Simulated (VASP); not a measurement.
# Sr2SO in VASP: further runs, part 2 of 2

VASP 6.6.1. The steps go on from the part before.

### 5 Relaxation of cell and atoms, revPBE, target pressure 60 GPa, at which the enthalpy is minimised

File INCAR:

```
SYSTEM = Sr2SO
PREC     = Accurate       ! precision mode
ENCUT    = 600            ! plane-wave cutoff, eV
EDIFF    = 1E-7           ! SCF threshold, eV
ISMEAR   = 0              ! smearing method
SIGMA    = 0.1            ! smearing width, eV
LREAL    = .False.        ! projectors in reciprocal space
LASPH    = .True.         ! aspherical terms in the spheres
NELM     = 120            ! most SCF steps
ALGO     = Normal         ! electronic algorithm
ISIF     = 3              ! what is computed and relaxed
LWAVE    = .False.        ! write WAVECAR
LCHARG   = .False.        ! write CHGCAR
GGA      = RE             ! functional
IBRION   = 2              ! ionic algorithm
NSW      = 25             ! ionic steps
EDIFFG   = -0.01          ! ionic threshold
PSTRESS  = 600.0        
GGA_COMPAT= .False.      
NELMIN   = 4
```

File KPOINTS:

```
regular mesh
0
Gamma
  1 1 1
  0 0 0
```

File POSCAR:

```
Sr2SO
1.0
    4.0432370000      0.0000000000      0.0000000000
    0.0000000000      4.0432370000      0.0000000000
    0.0000000000      0.0000000000      5.7180000000
Sr S O
2 1 1
Direct
    0.0000000000      0.0000000000      0.0000000000
    0.5000000000      0.5000000000      0.5000000000
    0.0000000000      0.0000000000      0.5000000000
    0.5000000000      0.5000000000      0.0000000000
```

Potentials or basis: VASP PAW PBE potentials, release 64 (Sr_sv, S, O).

The run is started by

```bash
$ cat potpaw_PBE.64/Sr_sv/POTCAR potpaw_PBE.64/S/POTCAR potpaw_PBE.64/O/POTCAR > POTCAR
$ mpirun -np 1 vasp_gam > vasp.out
```

OUTCAR:

```text
SYSTEM = Sr2SO
   PREC = Accurate
   ENCUT = 600
   EDIFF = 1E-7
   ISMEAR = 0
   LREAL = .False.
   LASPH = .True.
   NELM = 120
   ISIF = 3
   GGA = RE
   IBRION = 2
   NSW = 25
   EDIFFG = -0.01
   PSTRESS = 600.0
   NELMIN = 4

 ion  position               nearest neighbor table
   1  0.000  0.000  0.000-   3 2.86   3 2.86   4 2.86   4 2.86   4 2.86   4 2.86   2 4.04   2 4.04
                             2 4.04   2 4.04   2 4.04   2 4.04   2 4.04   2 4.04
   2  0.500  0.500  0.500-   4 2.86   4 2.86   3 2.86   3 2.86   3 2.86   3 2.86   1 4.04   1 4.04
                             1 4.04   1 4.04   1 4.04   1 4.04   1 4.04   1 4.04
   3  0.000  0.000  0.500-   1 2.86   1 2.86   2 2.86   2 2.86   2 2.86   2 2.86
   4  0.500  0.500  0.000-   2 2.86   2 2.86   1 2.86   1 2.86   1 2.86   1 2.86

  LATTYP: Found a simple tetragonal cell.
 ALAT       =     4.0432370000
 C/A-ratio  =     1.4142134137

  Lattice vectors:

 A1 = (   4.0432370000,   0.0000000000,   0.0000000000)
 A2 = (   0.0000000000,   4.0432370000,   0.0000000000)
 A3 = (   0.0000000000,   0.0000000000,   5.7180000000)

Analysis of symmetry for initial positions (statically):
=====================================================================
 Subroutine PRICEL returns:
 Original cell was already a primitive cell.

 Routine SETGRP: Setting up the symmetry group for a
 simple tetragonal supercell.

 Subroutine GETGRP returns: Found 16 space group operations
[... 151 lines left out ...]
  Direction    XX          YY          ZZ          XY          YZ          ZX
  --------------------------------------------------------------------------------------
  -------------------------------------------------------------------------------------
  Total       13.9912597     13.9912597     11.4224252      0.0000000     -0.0000000      0.0000000
  in kB      239.8086542    239.8086542    195.7791132      0.0000000     -0.0000000      0.0000000
  external PRESSURE =    -374.8678595 kB  Pullay stress =     600.0000000 kB
[... 27 lines left out ...]
--------------------------------------- Ionic step        2  -------------------------------------------

 number of electron      32.0000001 magnetization

 E-fermi :  12.2681     XC(G=0): -13.8100

 val. band max:       12.2347187928   @ k =   0.0000   0.0000   0.0000
 cond. band min:      12.3014530376   @ k =   0.0000   0.0000   0.0000
 fundamental gap:      0.0667342448
 Fermi energy:        12.2680855664

 k-point     1 :       0.0000    0.0000    0.0000
  band No.  band energies     occupation
      1     -24.8152      2.00000
      2     -22.4314      2.00000
      3     -10.1801      2.00000
      4      -6.6299      2.00000
      5      -6.3064      2.00000
      6      -6.3064      2.00000
[... 291 lines left out ...]
--------------------------------------- Ionic step        9  -------------------------------------------

 number of electron      32.0000005 magnetization

 Free energy of the ion-electron system (eV)
  ---------------------------------------------------
  ext. energy  EPLUGINS =         0.00000000
  ---------------------------------------------------
  free energy    TOTEN  =        -7.17576723 eV

  energy without entropy =       -7.17523554  energy(sigma->0) =       -7.17550138

 E-fermi :   5.1174     XC(G=0):  -9.5869

 val. band max:        4.8718453557   @ k =   0.0000   0.0000   0.0000
 cond. band min:       5.3493630252   @ k =   0.0000   0.0000   0.0000
 fundamental gap:      0.4775176695
 Fermi energy:         5.1173543746

 k-point     1 :       0.0000    0.0000    0.0000
  band No.  band energies     occupation
      1     -30.1678      2.00000
      2     -30.0119      2.00000
      3     -12.6938      2.00000
      4     -12.3474      2.00000
      5     -12.3474      2.00000
      6     -11.8821      2.00000
[... 47 lines left out ...]
  energy  without entropy=       -7.1752355354  energy(sigma->0) =       -7.17550138

  enthalpy is  TOTEN    =        21.0221155555 eV   P V=       28.1978827864

 reached required accuracy - stopping structural energy minimisation
```

It took 96 s on 1 thread of Intel Xeon (Emerald Rapids), shared host; peak memory 0.22 GiB.

Results:

| Quantity | Value |
| --- | --- |
| Free energy | -7.1758 eV |
| Relaxed volume | 18.82 Å³/atom |
| Relaxed cell | a = 3.780 Å, b = 3.780 Å, c = 5.269 Å, α = 90.00°, β = 90.00°, γ = 90.00° |
| Space group after relaxing (to 0.1 Å) | P4/mmm (No. 123) |
| Energy change on relaxing (the run minimises the enthalpy) | +1083.8 meV/atom |
| Ionic steps | 9 |
| Pressure after relaxing | 60.0 GPa |

The path:
```tsv
step	energy change (eV)	largest force (eV/Å)	pressure (GPa)	volume (Å³)
1	0.0000	0.0000	22.51	93.48
2	44.3852	0.0000	369.94	37.28
3	2.7055	0.0000	45.97	80.27
4	4.2772	0.0000	59.47	75.46
5	4.4023	0.0000	60.54	75.12
6	4.3927	0.0000	60.53	75.15
7	4.3946	0.0000	60.52	75.14
8	4.2084	0.0000	58.91	75.64
9	4.3351	0.0000	60.00	75.30
```

Final structure:
```xyz
4
Lattice="3.7804 0.0000 0.0000 0.0000 3.7804 0.0000 0.0000 0.0000 5.2688" Properties=species:S:1:pos:R:3 pbc="T T T"
Sr    0.0000    0.0000    5.2688
Sr    1.8902    1.8902    2.6344
S     0.0000    0.0000    2.6344
O     1.8902    1.8902    0.0000
```

Levels at points of the mesh, in eV from the Fermi level:
| k point | band 14 | band 15 | band 16 | band 17 | band 18 | band 19 |
| --- | --- | --- | --- | --- | --- | --- |
| (0.00, 0.00, 0.00) | -0.35 | -0.25 | -0.25 | 0.23 | 2.74 | 2.74 |

Caveat: the k points lie up to 1.66 Å⁻¹ apart in the final cell, too coarse for converged energies, forces and pressures; the cell is relaxed towards a set pressure, so the run minimises the enthalpy, not the energy; the volume moved by over 15 % at a fixed basis, so the end points are rough; the PAW data sets were made with another functional, which shifts forces and pressure a little.

### 6 Summary

```tsv
task	level	potentials or basis	cell	k mesh	smearing	pressure (GPa)
single point	LDA	VASP PAW LDA potentials, release 64 (Sr_sv, S, O)	as given, atomic positions A	4 × 4 × 4	gaussian 0.1 eV	-4.5
single point	revPBE	VASP PAW PBE potentials, release 64 (Sr_sv, S, O)	as given, atomic positions B	1 × 1 × 1	methfessel-paxton 0.24 eV	22.5
relaxation of cell and atoms	revPBE	VASP PAW PBE potentials, release 64 (Sr_sv, S, O)	relaxed to 60 GPa, atomic positions A	1 × 1 × 1	gaussian 0.1 eV	60.0
```

Alike in all rows: no spin polarisation; cutoff (eV) 600.

Caveats: some runs use coarse meshes; the PAW data sets were made with another functional, which shifts forces and pressure a little (at least some runs); the cell stands under tension (at least some runs); the cell is relaxed towards a set pressure, so the run minimises the enthalpy, not the energy (at least some runs); the volume moved by over 15 % at a fixed basis, so the end points are rough (at least some runs).

Absolute energies hang on the potentials; compare differences alone.
